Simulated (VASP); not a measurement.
# CoO (R3m) in VASP: single point with PBE

Aim: the single point of CoO with PBE.

All numbers are computed with VASP 6.6.1; they aren't measurements. Logs are shortened: lines on timing, memory, paths and dates and some standing lists are left out, and cuts for length are marked.

## Step 1: The cell of the first run

Symmetry: R3m, No. 160, trigonal system. Conventional cell: a = 3.197 Å, b = 3.197 Å, c = 7.626 Å, α = 90.00°, β = 90.00°, γ = 120.00°. Within 2.5 Å of Co (site symmetry 3m) lie 4 O at 1.89 to 1.96 Å. O (site symmetry 3m) has 4 Co at 1.89 to 1.96 Å within 2.5 Å.

## Step 2: Single point, PBE, collinear spin, antiferromagnetic start

File INCAR:

```
PREC = Accurate
ENCUT = 600
EDIFF = 1E-6
ISMEAR = 0
SIGMA = 0.01
LREAL = False
LASPH = True
NELM = 200
ALGO = Normal
ISIF = 2
LWAVE = False
LCHARG = True
ISPIN = 2
MAGMOM = -2.24 2.24 -0.15 0.15
LORBIT = 11
LMAXMIX = 4
GGA = PE
LELF = True
LVHAR = True
NBANDS = 27
GGA_COMPAT = False
```

File KPOINTS:

```
regular mesh
0
Gamma
  12 12 12
```

File POSCAR:

```
CoO
1.0
    1.5986742927      0.9229950333      5.0839246963
   -1.5986742927      0.9229950333      5.0839246963
    0.0000000000     -1.8459900665      5.0839246963
Co O
2 2
Direct
    0.9993374396      0.9993374396      0.9993374396
    0.4993382638      0.4993382638      0.4993382638
    0.3756634924      0.3756634924      0.3756634924
    0.8756601542      0.8756601542      0.8756601542
```

Potentials or basis: VASP PAW PBE potentials, release 64 (Co, O).

Started as:

```
$ cat potpaw_PBE.64/Co/POTCAR potpaw_PBE.64/O/POTCAR > POTCAR
$ mpirun -np 1 vasp_std > vasp.out
```

OUTCAR:

```text
PREC = Accurate
   ENCUT = 600
   EDIFF = 1E-6
   ISMEAR = 0
   LREAL = False
   LASPH = True
   NELM = 200
   ISIF = 2
   ISPIN = 2
   LORBIT = 11
   GGA = PE

 ion  position               nearest neighbor table
   1  0.999  0.999  0.999-   4 1.89   3 1.96   3 1.96   3 1.96
   2  0.499  0.499  0.499-   3 1.89   4 1.96   4 1.96   4 1.96
   3  0.376  0.376  0.376-   2 1.89   1 1.96   1 1.96   1 1.96
   4  0.876  0.876  0.876-   1 1.89   2 1.96   2 1.96   2 1.96

  LATTYP: Found a trigonal (rhomboedric) cell.
 ALAT       =     5.4086938944
 COS(alpha) =     0.8252709273

  Lattice vectors:

 A1 = (   1.5986742927,   0.9229950333,   5.0839246963)
 A2 = (  -1.5986742927,   0.9229950333,   5.0839246963)
 A3 = (   0.0000000000,  -1.8459900665,   5.0839246963)

Analysis of symmetry for initial positions (statically):
=====================================================================
 Subroutine PRICEL returns following result:

  LATTYP: Found a trigonal (rhomboedric) cell.
 ALAT       =     3.1415467230
 COS(alpha) =     0.4820763481
[... 12 lines left out ...]
 Subroutine GETGRP returns: Found  6 space group operations
 (whereof  6 operations were pure point group operations)
 out of a pool of 12 trial point group operations.

The static configuration has the point symmetry C_3v.

Analysis of symmetry for dynamics (positions and initial velocities):
=====================================================================
 Subroutine PRICEL returns following result:

  LATTYP: Found a trigonal (rhomboedric) cell.
 ALAT       =     3.1415467230
 COS(alpha) =     0.4820763481
[... 12 lines left out ...]
 Subroutine GETGRP returns: Found  6 space group operations
 (whereof  6 operations were pure point group operations)
 out of a pool of 12 trial point group operations.

The dynamic configuration has the point symmetry C_3v.

Analysis of structural, dynamic, and magnetic symmetry:
=====================================================================
 Subroutine PRICEL returns following result:

  LATTYP: Found a trigonal (rhomboedric) cell.
 ALAT       =     3.1415467230
 COS(alpha) =     0.4820763481
[... 12 lines left out ...]
 Subroutine GETGRP returns: Found  6 space group operations
 (whereof  6 operations were pure point group operations)
 out of a pool of 12 trial point group operations.

The overall configuration has the point symmetry C_3v.

 Subroutine INISYM returns: Found  6 space group operations
 (whereof  6 operations are pure point group operations),
 and found     2 'primitive' translations

----------------------------------------------------------------------------------------

                                     Primitive cell

  volume of cell :      22.5051

  direct lattice vectors                    reciprocal lattice vectors
     0.000000000  1.845990067  2.541974919    -0.000001031  0.361142554  0.131132070
    -1.598674293 -0.922995033  2.541949778    -0.312760173 -0.180572170  0.131132070
     1.598674293 -0.922995033  2.541974919     0.312758111 -0.180572170  0.131132070

  length of vectors
     3.141546723  3.141526380  3.141546723     0.384212915  0.384214594  0.384212915

  position of ions in fractional coordinates (direct lattice)
     0.998671585  0.998671585  0.998671585
     0.751317422  0.751317422  0.751317422

  ion indices of the primitive-cell ions
   primitive index   ion index
                 1           1
                 2           4

----------------------------------------------------------------------------------------

 KPOINTS: regular mesh

Automatic generation of k-mesh.
 Grid dimensions read from file:
 generate k-points for:   12   12   12

 Generating k-lattice:

  Cartesian coordinates                     Fractional coordinates (reciprocal lattice)
     0.026063262  0.015047631  0.005463845     0.083333333  0.000000000  0.000000000
    -0.026063262  0.015047631  0.005463845     0.000000000  0.083333333  0.000000000
     0.000000000 -0.030095262  0.005463845     0.000000000  0.000000000  0.083333333

  Length of vectors
     0.030587227  0.030587227  0.030587227

  Shift w.r.t. Gamma in fractional coordinates (k-lattice)
     0.000000000  0.000000000  0.000000000

 Subroutine IBZKPT returns following result:
 ===========================================

 Found    189 irreducible k-points:

 Following reciprocal coordinates:
            Coordinates               Weight
  0.000000  0.000000  0.000000      1.000000
  0.083333  0.000000  0.000000      6.000000
  0.166667  0.000000  0.000000      6.000000
  0.250000  0.000000  0.000000      6.000000
  0.333333  0.000000  0.000000      6.000000
  0.416667  0.000000  0.000000      6.000000
[... 16 lines left out ...]
  0.500000  0.166667  0.000000     12.000000
 -0.416667  0.166667  0.000000     12.000000
 [... further k-points ...]
   k-points           NKPTS =    189   k-points in BZ     NKDIM =    189   number of bands    NBANDS=     27
   number of dos      NEDOS =    301   number of ions     NIONS =      4
   total plane-waves  NPLWV = 110592
   dimension x,y,z NGX =    48 NGY =   48 NGZ =   48
   dimension x,y,z NGXF=    96 NGYF=   96 NGZF=   96
   ions per type =               2   2
   NGX,Y,Z   is equivalent  to a cutoff of  14.75, 14.75, 14.75 a.u.
   NGXF,Y,Z  is equivalent  to a cutoff of  29.51, 29.51, 29.51 a.u.
 SYSTEM =  unknown system
   PREC   = accura    normal or accurate (medium, high low for compatibility)
   ISTART =      0    job   : 0-new  1-cont  2-samecut
   ICHARG =      2    charge: 1-file 2-atom 10-const
   ISPIN  =      2    spin polarized calculation?
   LNONCOLLINEAR =      F non collinear calculations
   LSORBIT =      F    spin-orbit coupling
   LASPH  =      T    aspherical Exc in radial PAW
   ENCUT  =  600.0 eV  44.10 Ry    6.64 a.u.  10.80 10.80 10.80*2*pi/ulx,y,z
   NELM   =    200;   NELMIN=  2; NELMDL= -5     # of ELM steps
   EDIFF  = 0.1E-05   stopping-criterion for ELM
   LREAL  =      F    real-space projection
   EDIFFG = 0.1E-04   stopping-criterion for IOM
   NSW    =      0    number of steps for IOM
   IBRION =     -1    ionic relax: 0-MD 1-quasi-New 2-CG
   NFREE  =      0    steps in history (QN), initial steepest desc. (CG)
   ISIF   =      2    stress and relaxation
   ISYM   =      2    0-nonsym 1-usesym 2-fastsym
   POTIM  = 0.5000    time-step for ionic-motion
   TEBEG  =    0.0;   TEEND  =   0.0 temperature during run
   PSTRESS=    0.0 pullay stress
   NELECT =      30.0000    total number of electrons
   NUPDOWN=      -1.0000    fix difference up-down
   EMIN   =  10.00;   EMAX   =-10.00  energy-range for DOS
   EFERMI =   0.00;   METHOD = LEGACY
   ISMEAR =     0;   SIGMA  =   0.01  broadening in eV -4-tet -1-fermi 0-gaus
   EFERMI_NEDOS =   21; number of points for ismear=-14 and -15
   IALGO  =     38    algorithm
   IMIX   =      4    mixing-type and parameters
     AMIX     =   0.40;   BMIX     =  1.00
     AMIX_MAG =   1.60;   BMIX_MAG =  1.00
  volume/ion in A,a.u.               =      11.25        75.94
  Fermi-wavevector in a.u.,A,eV,Ry     =   1.430031  2.702366 27.823746  2.044988
  Thomas-Fermi vector in A             =   2.549920
   LORBIT       =     11    0 simple, 1 ext, 2 COOP (PROOUT), +10 PAW based schemes
   GGA     = PE    functional components
   LHFCALC =     F    Hartree Fock is set to
   AEXX    =    0.0000 exact exchange contribution
   IVDW    =     0    specifies the selected vdW correction
   LEPSILON=     F    determine dielectric tensor
   LRPA    =     F    only Hartree local field effects (RPA)
 spin polarized calculation
 Gauss-broadening in eV      SIGMA  =   0.01
  energy-cutoff  :      600.00
  volume of cell :       45.01
 maximum number of plane-waves:      1521
 NGX is ok and might be reduce to    48

 number of electron      30.0000000 magnetization       0.0000000

 number of electron      29.9999999 magnetization      -0.0000000

 Free energy of the ion-electron system (eV)
  ---------------------------------------------------
  ext. energy  EPLUGINS =         0.00000000
  ---------------------------------------------------
  free energy    TOTEN  =       -26.93384202 eV

  energy without entropy =      -26.93384202  energy(sigma->0) =      -26.93384202

 E-fermi :   6.5503     XC(G=0): -11.2819

 val. band max:        6.5110107502   @ k =   0.5000   0.5000   0.5000
 cond. band min:       6.6343739890   @ k =  -0.2500   0.3333   0.2500
 fundamental gap:      0.1233632389
 Fermi energy:         6.5503105786

 spin component 1

 k-point     1 :       0.0000    0.0000    0.0000
  band No.  band energies     occupation
      1     -13.7075      1.00000
      2     -12.9639      1.00000
      3      -0.6072      1.00000
      4       0.2970      1.00000
      5       0.2970      1.00000
      6       0.3924      1.00000
[... 709 lines left out ...]
     26      20.2150      0.00000
     27      24.2386      0.00000

 [... further k-points ...]

 spin component 2

 k-point     1 :       0.0000    0.0000    0.0000
  band No.  band energies     occupation
      1     -13.7074      1.00000
      2     -12.9640      1.00000
      3      -0.6072      1.00000
      4       0.2980      1.00000
      5       0.2980      1.00000
      6       0.3927      1.00000
[... 709 lines left out ...]
     26      20.2147      0.00000
     27      24.2388      0.00000

 [... further k-points ...]

------------------------ aborting loop because EDIFF is reached ----------------------------------------

  FORCE on cell =-STRESS in cart. coord.  units (eV):
  Direction    XX          YY          ZZ          XY          YZ          ZX
  --------------------------------------------------------------------------------------
  -------------------------------------------------------------------------------------
  Total        0.2074068      0.2074068      0.2484914      0.0000000      0.0000000     -0.0000000
  in kB        7.3828470      7.3828470      8.8452948      0.0000000      0.0000000     -0.0000000
  external PRESSURE =       7.8703296 kB  Pullay stress =       0.0000000 kB

 VOLUME and BASIS-vectors are now :
 -----------------------------------------------------------------------------
  energy-cutoff  :      600.00
  volume of cell :       45.01
      direct lattice vectors                 reciprocal lattice vectors
     1.598674293  0.922995033  5.083924696     0.312759142  0.180571575  0.065566143
    -1.598674293  0.922995033  5.083924696    -0.312759142  0.180571575  0.065566143
     0.000000000 -1.845990066  5.083924696     0.000000000 -0.361143150  0.065566143

 POSITION                                       TOTAL-FORCE (eV/Angst)
 -----------------------------------------------------------------------------------
      0.00000      0.00000     15.24167         0.000000      0.000000      0.003057
      0.00000      0.00000      7.61579         0.000000      0.000000      0.003057
      0.00000      0.00000      5.72953         0.000000     -0.000000     -0.003057
      0.00000      0.00000     13.35537         0.000000     -0.000000     -0.003057
 -----------------------------------------------------------------------------------
    total drift:                               -0.000000     -0.000000     -0.000124

  FREE ENERGIE OF THE ION-ELECTRON SYSTEM (eV)
  ---------------------------------------------------
  free  energy   TOTEN  =       -26.9338420157 eV

  energy  without entropy=      -26.9338420157  energy(sigma->0) =      -26.93384202

 total charge

# of ion       s       p       d       tot
------------------------------------------
    1        0.355   0.461   7.229   8.044
    2        0.355   0.461   7.229   8.044
    3        1.549   3.448   0.000   4.997
    4        1.549   3.448   0.000   4.997
--------------------------------------------------
tot          3.807   7.819  14.457  26.083

 magnetization (x)

# of ion       s       p       d       tot
------------------------------------------
    1       -0.009  -0.047  -2.151  -2.207
    2        0.009   0.047   2.151   2.207
    3       -0.011  -0.128   0.000  -0.140
    4        0.011   0.128   0.000   0.140
--------------------------------------------------
tot          0.000   0.000  -0.000  -0.000
```

Wall time 44 min (1 thread of Oxide Virtual Turin-like, shared host); peak memory 0.64 GiB.

Results:

| Property | Result |
| --- | --- |
| Free energy | -26.9338 eV |
| Pressure | 0.8 GPa |
| Largest force | 0.003 eV/Å |
| Band gap on the k mesh | 0.12 eV |
| Net moment | 0.00 μB per cell |
| Site moments | Co -2.21, +2.21; O -0.14, +0.14 μB |
| Valence electrons inside the program's atomic spheres | Co 8.04; O 5.00 |

Forces in eV/Å, atoms in the order of the input:
```
Co   0.000  0.000  0.003
Co   0.000  0.000  0.003
O    0.000  0.000 -0.003
O    0.000  0.000 -0.003
```

Levels at points of the mesh, in eV from the valence-band top:
Spin up:
```
           k point  band 11  band 12  band 13  band 14  band 15  band 16  band 17  band 18  band 19  band 20
(0.00, 0.00, 0.00)    -1.90    -1.11    -1.11    -0.31    -0.31     0.13     1.65     1.95     1.95     5.70
(0.50, 0.00, 0.00)    -2.11    -1.92    -1.51    -0.47    -0.28     0.14     0.58     1.08     5.82     5.98
(0.50, 0.50, 0.00)    -2.09    -1.72    -1.57    -0.59    -0.56     0.13     0.87     1.17     5.45     5.76
(0.50, 0.50, 0.50)    -1.39    -1.34    -1.34     0.00     0.00     0.82     1.92     1.92     2.57     3.02
```
Spin down:
| k point | band 12 | band 13 | band 14 | band 15 | band 16 | band 17 | band 18 | band 19 |
| --- | --- | --- | --- | --- | --- | --- | --- | --- |
| (0.00, 0.00, 0.00) | -1.11 | -1.11 | -0.31 | -0.31 | 0.13 | 1.65 | 1.95 | 1.95 |
| (0.50, 0.00, 0.00) | -1.92 | -1.51 | -0.47 | -0.28 | 0.14 | 0.58 | 1.08 | 5.82 |
| (0.50, 0.50, 0.00) | -1.72 | -1.57 | -0.59 | -0.57 | 0.13 | 0.87 | 1.16 | 5.45 |
| (0.50, 0.50, 0.50) | -1.34 | -1.34 | 0.00 | 0.00 | 0.82 | 1.92 | 1.92 | 2.57 |

A k mesh can miss the band edges.
